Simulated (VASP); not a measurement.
# ZrC (zincblende type) (F-43m) in VASP: single point with LDA

Aim: the single point of ZrC (zincblende type) with LDA.

All numbers are computed with VASP 6.6.1; they aren't measurements. Logs are shortened: lines on timing, memory, paths and dates and some standing lists are left out, and cuts for length are marked.

### 1 The cell of the first run

It takes space group F-43m (No. 216, cubic). Conventional cell: a = 4.155 Å, b = 4.155 Å, c = 4.155 Å, α = 90.00°, β = 90.00°, γ = 90.00°. Zr (site symmetry -43m) has 4 C at 1.80 Å within 2.4 Å. C (site symmetry -43m) has 4 Zr at 1.80 Å within 2.4 Å.

### 2 Single point, LDA

Contents of INCAR:

```
SYSTEM = ZrC
PREC = Accurate
ENCUT = 600
EDIFF = 1E-6
ISMEAR = -1
SIGMA = 0.08
LREAL = .FALSE.
LASPH = .TRUE.
NELM = 120
ALGO = Normal
ISIF = 2
LWAVE = .FALSE.
LCHARG = .TRUE.
LELF = .TRUE.
LVHAR = .TRUE.
NBANDS = 15
GGA_COMPAT = .FALSE.
```

Contents of KPOINTS:

```
Automatic mesh
0
G
  15 15 15
  0 0 0
```

Contents of POSCAR:

```
ZrC
1.0
    0.0000000000      2.0775317201      2.0775317201
    2.0775317201      0.0000000000      2.0775317201
    2.0775317201      2.0775317201      0.0000000000
Zr C
1 1
Direct
    0.0000000000      0.0000000000      0.0000000000
    0.2500000000      0.2500000000      0.2500000000
```

Potentials or basis: VASP PAW LDA potentials, release 64 (Zr_sv, C).

Command:

```sh
cat potpaw_LDA.64/Zr_sv/POTCAR potpaw_LDA.64/C/POTCAR > POTCAR
mpirun -np 1 vasp_std > vasp.out
```

OUTCAR:

```text
SYSTEM = ZrC
   PREC = Accurate
   ENCUT = 600
   EDIFF = 1E-6
   ISMEAR = -1
   LREAL = .FALSE.
   LASPH = .TRUE.
   NELM = 120
   ISIF = 2

 ion  position               nearest neighbor table
   1  0.000  0.000  0.000-   2 1.80   2 1.80   2 1.80   2 1.80
   2  0.250  0.250  0.250-   1 1.80   1 1.80   1 1.80   1 1.80

  LATTYP: Found a face centered cubic cell.
 ALAT       =     4.1550634402

  Lattice vectors:

 A1 = (   0.0000000000,   2.0775317201,   2.0775317201)
 A2 = (   2.0775317201,   0.0000000000,   2.0775317201)
 A3 = (   2.0775317201,   2.0775317201,   0.0000000000)

Analysis of symmetry for initial positions (statically):
=====================================================================
 Subroutine PRICEL returns:
 Original cell was already a primitive cell.

 Routine SETGRP: Setting up the symmetry group for a
 face centered cubic supercell.

 Subroutine GETGRP returns: Found 24 space group operations
 (whereof 24 operations were pure point group operations)
 out of a pool of 48 trial point group operations.

The static configuration has the point symmetry T_d .

Analysis of symmetry for dynamics (positions and initial velocities):
=====================================================================
 Subroutine PRICEL returns:
 Original cell was already a primitive cell.

 Routine SETGRP: Setting up the symmetry group for a
 face centered cubic supercell.

 Subroutine GETGRP returns: Found 24 space group operations
 (whereof 24 operations were pure point group operations)
 out of a pool of 48 trial point group operations.

The dynamic configuration has the point symmetry T_d .

 Subroutine INISYM returns: Found 24 space group operations
 (whereof 24 operations are pure point group operations),
 and found     1 'primitive' translations

----------------------------------------------------------------------------------------

                                     Primitive cell

  volume of cell :      17.9338

  direct lattice vectors                    reciprocal lattice vectors
     0.000000000  2.077531720  2.077531720    -0.240670212  0.240670212  0.240670212
     2.077531720  0.000000000  2.077531720     0.240670212 -0.240670212  0.240670212
     2.077531720  2.077531720  0.000000000     0.240670212  0.240670212 -0.240670212

  length of vectors
     2.938073535  2.938073535  2.938073535     0.416853035  0.416853035  0.416853035

  position of ions in fractional coordinates (direct lattice)
     0.000000000  0.000000000  0.000000000
[... 81 lines left out ...]
   NSW    =      0    number of steps for IOM
   IBRION =     -1    ionic relax: 0-MD 1-quasi-New 2-CG
   NFREE  =      0    steps in history (QN), initial steepest desc. (CG)
   ISIF   =      2    stress and relaxation
   ISYM   =      2    0-nonsym 1-usesym 2-fastsym
   POTIM  = 0.5000    time-step for ionic-motion
   TEBEG  =    0.0;   TEEND  =   0.0 temperature during run
   PSTRESS=    0.0 pullay stress
   NELECT =      16.0000    total number of electrons
   NUPDOWN=      -1.0000    fix difference up-down
   EMIN   =  10.00;   EMAX   =-10.00  energy-range for DOS
   EFERMI =   0.00;   METHOD = LEGACY
   ISMEAR =    -1;   SIGMA  =   0.08  broadening in eV -4-tet -1-fermi 0-gaus
   EFERMI_NEDOS =   21; number of points for ismear=-14 and -15
   IALGO  =     38    algorithm
   IMIX   =      4    mixing-type and parameters
     AMIX     =   0.40;   BMIX     =  1.00
     AMIX_MAG =   1.60;   BMIX_MAG =  1.00
  volume/ion in A,a.u.               =       8.97        60.51
  Fermi-wavevector in a.u.,A,eV,Ry     =   1.576003  2.978215 33.793972  2.483787
  Thomas-Fermi vector in A             =   2.676902
   LORBIT       =      0    0 simple, 1 ext, 2 COOP (PROOUT), +10 PAW based schemes
   GGA     = CA    functional components
   LHFCALC =     F    Hartree Fock is set to
   AEXX    =    0.0000 exact exchange contribution
   IVDW    =     0    specifies the selected vdW correction
   LEPSILON=     F    determine dielectric tensor
   LRPA    =     F    only Hartree local field effects (RPA)
 non-spin polarized calculation
  energy-cutoff  :      600.00
  volume of cell :       17.93
 maximum number of plane-waves:       612
   NGX = 11   NGY = 11   NGZ = 11

 number of electron      16.0000000 magnetization

 Free energy of the ion-electron system (eV)
  ---------------------------------------------------
  ext. energy  EPLUGINS =         0.00000000
  ---------------------------------------------------
  free energy    TOTEN  =       -13.09027877 eV

  energy without entropy =      -13.08435461  energy(sigma->0) =      -13.08731669

 E-fermi :  14.7685     XC(G=0): -13.9822

 val. band max:       14.7168524104   @ k =  -0.4667   0.4667   0.0667
 cond. band min:      14.7717228358   @ k =   0.3333   0.3333   0.0000
 fundamental gap:      0.0548704254
 Fermi energy:        14.7684616823

 k-point     1 :       0.0000    0.0000    0.0000
  band No.  band energies     occupation
      1     -32.7915      2.00000
      2     -10.0723      2.00000
      3     -10.0723      2.00000
      4     -10.0723      2.00000
      5       3.2951      2.00000
      6       8.9640      2.00000
      7       8.9640      2.00000
      8       8.9640      2.00000
      9      18.3276      0.00000
     10      18.3276      0.00000
     11      19.3267      0.00000
     12      25.5662      0.00000
     13      25.5662      0.00000
     14      25.5662      0.00000
[... 401 lines left out ...]
      2     -11.0871      2.00000
      3     -10.3966      2.00000
      4     -10.3690      2.00000
      5       4.6502      2.00000
      6       8.2645      2.00000
      7      10.0573      2.00000
      8      10.0619      2.00000
      9      15.9729      0.00000
     10      18.8627      0.00000
     11      21.2130      0.00000
     12      26.1037      0.00000
     13      26.8962      0.00000
     14      27.9171      0.00000
     15      32.8420      0.00000

 [... further k-points ...]
[... 5 lines left out ...]
  --------------------------------------------------------------------------------------
  -------------------------------------------------------------------------------------
  Total       27.0346517     27.0346517     27.0346517      0.0000000      0.0000000      0.0000000
  in kB     2415.2293330   2415.2293330   2415.2293330      0.0000000      0.0000000      0.0000000
  external PRESSURE =    2415.2293330 kB  Pullay stress =       0.0000000 kB

 VOLUME and BASIS-vectors are now :
 -----------------------------------------------------------------------------
  energy-cutoff  :      600.00
  volume of cell :       17.93
      direct lattice vectors                 reciprocal lattice vectors
     0.000000000  2.077531720  2.077531720    -0.240670212  0.240670212  0.240670212
     2.077531720  0.000000000  2.077531720     0.240670212 -0.240670212  0.240670212
     2.077531720  2.077531720  0.000000000     0.240670212  0.240670212 -0.240670212

 POSITION                                       TOTAL-FORCE (eV/Angst)
 -----------------------------------------------------------------------------------
      0.00000      0.00000      0.00000         0.000000      0.000000     -0.000000
      1.03877      1.03877      1.03877        -0.000000     -0.000000      0.000000
 -----------------------------------------------------------------------------------
    total drift:                                0.000000      0.000000      0.000000

  FREE ENERGIE OF THE ION-ELECTRON SYSTEM (eV)
  ---------------------------------------------------
  free  energy   TOTEN  =       -13.0902787739 eV

  energy  without entropy=      -13.0843546104  energy(sigma->0) =      -13.08731669
```

stdout:

```text
POSCAR found type information on POSCAR ZrC
 POSCAR found :  2 types and       2 ions
 scaLAPACK will be used
 LDA part: xc-table for (Slater(with rela. corr.)+CA(PZ))
 , standard interpolation
 POSCAR, INCAR and KPOINTS ok, starting setup
 FFT: planning ... GRIDC
 FFT: planning ... GRID_SOFT
 FFT: planning ... GRID
 WAVECAR not read
 entering main loop
```

Wall time 25 s (1 thread of Intel Xeon (Emerald Rapids), shared host); peak memory 0.16 GiB.

Results:

```yaml
Free_energy: -13.0903 eV
Pressure: 241.5 GPa
Band_gap_on_the_k_mesh: zero (bands 8 and 9 overlap by 0.28 eV)
```

Caveat: the cell stands under pressure.

The gap in the log of VASP goes by the Fermi energy; the results here count the filled bands.